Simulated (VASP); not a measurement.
# PbO2 (P4_2/mnm) in VASP: further runs, part 2 of 2

VASP 6.6.1. The steps go on from the part before.

## 4. Relaxation of shape and atoms at fixed volume, PBE (volume scaled by 0.88)

Input file INCAR:

```
SYSTEM = PbO2
ALGO = Normal ; EDIFF = 1E-7
EDIFFG = -0.01 ; ENCUT = 600
GGA = PE ; IBRION = 2
ISIF = 4 ; ISMEAR = 0
LASPH = .True. ; LCHARG = .False.
LREAL = .False. ; LWAVE = .False.
NELM = 100 ; NSW = 50
PREC = Accurate ; SIGMA = 0.1
```

Input file KPOINTS:

```
k-points
0
Gamma
  8 8 10
  0 0 0
```

Input file POSCAR:

```
PbO2
1.0
    4.8100582467      0.0000000000      0.0000000000
    0.0000000000      4.8100582467      0.0000000000
    0.0000000000      0.0000000000      3.3819453240
Pb O
2 4
Direct
    0.0000000000      0.0000000000      0.0000000000
    0.5000000000      0.5000000000      0.5000000000
    0.3069834249      0.3069834249      0.0000000000
    0.1930165751      0.8069834249      0.5000000000
    0.6930165751      0.6930165751      0.0000000000
    0.8069834249      0.1930165751      0.5000000000
```

Potentials or basis: VASP PAW PBE potentials, release 64 (Pb_d, O).

Command:

```sh
$ cat potpaw_PBE.64/Pb_d/POTCAR potpaw_PBE.64/O/POTCAR > POTCAR
$ mpirun -np 1 vasp_std > vasp.out
```

OUTCAR:

```text
SYSTEM = PbO2
   EDIFF = 1E-7
   EDIFFG = -0.01
   ENCUT = 600
   GGA = PE
   IBRION = 2
   ISIF = 4
   ISMEAR = 0
   LASPH = .True.
   LREAL = .False.
   NELM = 100
   NSW = 50
   PREC = Accurate

 ion  position               nearest neighbor table
   1  0.000  0.000  0.000-   3 2.09   5 2.09   4 2.14   6 2.14   4 2.14   6 2.14   2 3.80   2 3.80
                             2 3.80   2 3.80   2 3.80   2 3.80   2 3.80   2 3.80
   2  0.500  0.500  0.500-   4 2.09   6 2.09   5 2.14   3 2.14   3 2.14   5 2.14   1 3.80   1 3.80
                             1 3.80   1 3.80   1 3.80   1 3.80   1 3.80   1 3.80
   3  0.307  0.307  0.000-   1 2.09   2 2.14   2 2.14
   4  0.193  0.807  0.500-   2 2.09   1 2.14   1 2.14
   5  0.693  0.693  0.000-   1 2.09   2 2.14   2 2.14
   6  0.807  0.193  0.500-   2 2.09   1 2.14   1 2.14

  LATTYP: Found a simple tetragonal cell.
 ALAT       =     4.8100582467
 C/A-ratio  =     0.7030986218

  Lattice vectors:

 A1 = (   4.8100582467,   0.0000000000,   0.0000000000)
 A2 = (   0.0000000000,   4.8100582467,   0.0000000000)
 A3 = (   0.0000000000,   0.0000000000,   3.3819453240)

Analysis of symmetry for initial positions (statically):
[... 188 lines left out ...]

  FORCE on cell =-STRESS in cart. coord.  units (eV):
  Direction    XX          YY          ZZ          XY          YZ          ZX
  --------------------------------------------------------------------------------------
  -------------------------------------------------------------------------------------
  Total        9.5506054      9.5506054     10.4212562      0.0000000      0.0000000      0.0000000
  in kB      195.5573903    195.5573903    213.3847619      0.0000000      0.0000000      0.0000000
  external PRESSURE =     201.4998475 kB  Pullay stress =       0.0000000 kB
[... 147 lines left out ...]
--------------------------------------- Ionic step        5  -------------------------------------------

 number of electron      51.9999998 magnetization

 Free energy of the ion-electron system (eV)
  ---------------------------------------------------
  ext. energy  EPLUGINS =         0.00000000
  ---------------------------------------------------
  free energy    TOTEN  =       -31.28125044 eV

  energy without entropy =      -31.27983011  energy(sigma->0) =      -31.28054027

 E-fermi :   5.2066     XC(G=0): -11.0700

 val. band max:        5.1694637679   @ k =   0.0000   0.0000   0.0000
 cond. band min:       5.2305433863   @ k =   0.1250   0.0000   0.0000
 fundamental gap:      0.0610796185
 Fermi energy:         5.2066346384

 k-point     1 :       0.0000    0.0000    0.0000
  band No.  band energies     occupation
      1     -13.6272      2.00000
      2     -13.4122      2.00000
      3     -11.5565      2.00000
      4     -11.5565      2.00000
      5     -10.4786      2.00000
      6     -10.2000      2.00000
[... 805 lines left out ...]
     30      12.1352      0.00000
     31      15.5056      0.00000

 [... further k-points ...]
[... 5 lines left out ...]
  --------------------------------------------------------------------------------------
  -------------------------------------------------------------------------------------
  Total        9.6095654      9.6095654      9.5801801      0.0000000      0.0000000      0.0000000
  in kB      196.7646502    196.7646502    196.1629589      0.0000000      0.0000000      0.0000000
  external PRESSURE =     196.5640864 kB  Pullay stress =       0.0000000 kB
[... 21 lines left out ...]
  FREE ENERGIE OF THE ION-ELECTRON SYSTEM (eV)
  ---------------------------------------------------
  free  energy   TOTEN  =       -31.2812504373 eV

  energy  without entropy=      -31.2798301125  energy(sigma->0) =      -31.28054027

 reached required accuracy - stopping structural energy minimisation
```

CONTCAR:

```text
PbO2
   1.00000000000000
     4.7850724304713834    0.0000000000000000    0.0000000000000000
    -0.0000000000000000    4.7850724304713834    0.0000000000000000
     0.0000000000000000    0.0000000000000000    3.4173559810592127
  Pb              O
     2     4
Direct
     0.0000000000000000    0.0000000000000000    0.0000000000000000
     0.5000000000000000    0.5000000000000000    0.5000000000000000
     0.3071691814190966    0.3071691814190966    0.0000000000000000
     0.1928308185809034    0.8071691814190967    0.5000000000000000
     0.6928308185809033    0.6928308185809033    0.0000000000000000
     0.8071691814190967    0.1928308185809034    0.5000000000000000

  0.00000000E+00  0.00000000E+00  0.00000000E+00
  0.00000000E+00  0.00000000E+00  0.00000000E+00
  0.00000000E+00  0.00000000E+00  0.00000000E+00
  0.00000000E+00  0.00000000E+00  0.00000000E+00
  0.00000000E+00  0.00000000E+00  0.00000000E+00
  0.00000000E+00  0.00000000E+00  0.00000000E+00
```

It took 5.5 min on 1 thread of Intel Xeon 6975P-C (Granite Rapids), shared host; peak memory 0.35 GiB.

Results:

```yaml
Free_energy: -31.2813 eV
Energy_gained_by_relaxing: 0.7 meV/atom
Ionic_steps: 5
Pressure_after_relaxing: 19.7 GPa
Largest_force_after_relaxing: 0.006 eV/Å
```

Forces on the atoms (eV/Å):
```
Pb   0.000  0.000  0.000
Pb   0.000  0.000  0.000
O    0.004  0.004  0.000
O   -0.004  0.004  0.000
O   -0.004 -0.004  0.000
O    0.004 -0.004  0.000
```

Step by step:
```csv
step,energy change (eV),largest force (eV/Å),pressure (GPa),volume (Å³)
1,0.0000,0.0514,20.15,78.25
2,-0.0029,0.0373,19.89,78.25
3,-0.0032,0.0789,19.79,78.25
4,-0.0041,0.0297,19.70,78.25
5,-0.0042,0.0058,19.66,78.25
```

Final structure:
```yaml
crystal:
  lattice:
    - [4.78507, 0.00000, 0.00000]
    - [0.00000, 4.78507, 0.00000]
    - [0.00000, 0.00000, 3.41736]
  atoms:
    - { symbol: Pb, position: [0.00000, 0.00000, 0.00000] }
    - { symbol: Pb, position: [0.50000, 0.50000, 0.50000] }
    - { symbol: O, position: [0.30717, 0.30717, 0.00000] }
    - { symbol: O, position: [0.19283, 0.80717, 0.50000] }
    - { symbol: O, position: [0.69283, 0.69283, 0.00000] }
    - { symbol: O, position: [0.80717, 0.19283, 0.50000] }
```

Caveat: the cell differs from its parent crystal (volume scaled by 0.88); spin-orbit coupling is left out, which moves the levels of the heavy elements.

## 5. Relaxation of shape and atoms at fixed volume, PBE (volume scaled by 0.91)

Input file INCAR:

```
SYSTEM = PbO2
ALGO = Normal
EDIFF = 1E-6
EDIFFG = -0.01
ENCUT = 600
GGA = PE
IBRION = 2
ISIF = 4
ISMEAR = 0
LASPH = .TRUE.
LCHARG = .FALSE.
LREAL = .FALSE.
LWAVE = .FALSE.
NELM = 80
NSW = 50
PREC = Accurate
SIGMA = 0.1
```

Input file KPOINTS:

```
k-points
0
G
  8 8 10
  0 0 0
```

Input file POSCAR:

```
PbO2
1.0
    4.8844655737      0.0000000000      0.0000000000
    0.0000000000      4.8844655737      0.0000000000
    0.0000000000      0.0000000000      3.3915003572
Pb O
2 4
Direct
    0.0000000000      0.0000000000      0.0000000000
    0.5000000000      0.5000000000      0.5000000000
    0.3070660375      0.3070660375      0.0000000000
    0.1929339625      0.8070660375      0.5000000000
    0.6929339625      0.6929339625      0.0000000000
    0.8070660375      0.1929339625      0.5000000000
```

Command:

```sh
$ cat potpaw_PBE.64/Pb_d/POTCAR potpaw_PBE.64/O/POTCAR > POTCAR
$ mpirun -np 1 vasp_std > vasp.out
```

Wall time 5 min (1 thread of Intel Xeon 6975P-C (Granite Rapids), shared host); peak memory 0.36 GiB.

The run converged. Its results:

```
Free energy               : -31.5601 eV
Energy gained by relaxing : 0.6 meV/atom
Ionic steps               : 5
Pressure after relaxing   : 13.3 GPa
```

Forces in eV/Å, atoms in the order of the input:
```
Pb   0.000  0.000  0.000
Pb   0.000  0.000  0.000
O   -0.002 -0.002  0.000
O    0.002 -0.002  0.000
O    0.002  0.002  0.000
O   -0.002  0.002  0.000
```

Step by step:
| step | energy change (eV) | largest force (eV/Å) | pressure (GPa) | volume (Å³) |
| --- | --- | --- | --- | --- |
| 1 | 0.0000 | 0.0649 | 13.77 | 80.91 |
| 2 | -0.0029 | 0.0191 | 13.51 | 80.91 |
| 3 | -0.0032 | 0.0588 | 13.40 | 80.91 |
| 4 | -0.0038 | 0.0249 | 13.34 | 80.91 |
| 5 | -0.0039 | 0.0021 | 13.30 | 80.91 |

Final structure:
```
CELL_PARAMETERS angstrom
4.86067 0.00000 0.00000
0.00000 4.86067 0.00000
0.00000 0.00000 3.42479
ATOMIC_POSITIONS crystal
Pb 0.00000 0.00000 0.00000
Pb 0.50000 0.50000 0.50000
O 0.30703 0.30703 0.00000
O 0.19297 0.80703 0.50000
O 0.69297 0.69297 0.00000
O 0.80703 0.19297 0.50000
```

Levels at points of the mesh, in eV from the Fermi level:
```tsv
k point	band 22	band 23	band 24	band 25	band 26	band 27	band 28	band 29	band 30	band 31
(0.00, 0.00, 0.00)	-0.68	-0.65	-0.65	-0.63	-0.63	0.03	4.49	5.90	5.90	9.91
(0.50, 0.00, 0.00)	-1.40	-0.69	-0.69	-0.41	-0.41	2.80	2.80	6.52	6.52	10.34
(0.50, 0.50, 0.00)	-1.74	-0.70	-0.70	-0.50	-0.50	3.15	3.15	6.92	6.92	10.64
(0.00, 0.00, 0.50)	-2.08	-1.24	-1.24	-0.87	-0.87	4.10	4.10	9.26	9.26	9.65
(0.50, 0.00, 0.50)	-1.15	-0.86	-0.86	-0.10	-0.10	4.47	4.47	7.75	7.75	10.08
(0.50, 0.50, 0.50)	-1.68	-0.73	-0.73	-0.56	-0.56	3.12	3.12	8.55	8.55	9.95
```

Caveat: the cell differs from its parent crystal (volume scaled by 0.91); spin-orbit coupling is left out, which moves the levels of the heavy elements.

## 6. Summary

```csv
task,cell,smearing,pressure (GPa),relaxed volume (Å³/atom)
relaxation of cell and atoms,"relaxed from a = 5.081, b = 5.081, c = 3.443 Å, 6 atoms",gaussian 0.1 eV,0.0,14.83
relaxation of cell and atoms,"relaxed from a = 5.068, b = 5.068, c = 3.450 Å, 6 atoms",gaussian 0.01 eV,0.0,14.82
relaxation of shape and atoms at fixed volume,"relaxed from a = 4.810, b = 4.810, c = 3.382 Å, 6 atoms",gaussian 0.1 eV,19.7,-
relaxation of shape and atoms at fixed volume,"relaxed from a = 4.884, b = 4.884, c = 3.392 Å, 6 atoms",gaussian 0.1 eV,13.3,-
```

Alike in all rows: level PBE; potentials or basis VASP PAW PBE potentials, release 64 (Pb_d, O); no spin polarisation; k mesh 8 × 8 × 10; cutoff (eV) 600.

Caveats: spin-orbit coupling is left out, which moves the levels of the heavy elements.

Absolute energies hang on the potentials; compare differences alone.
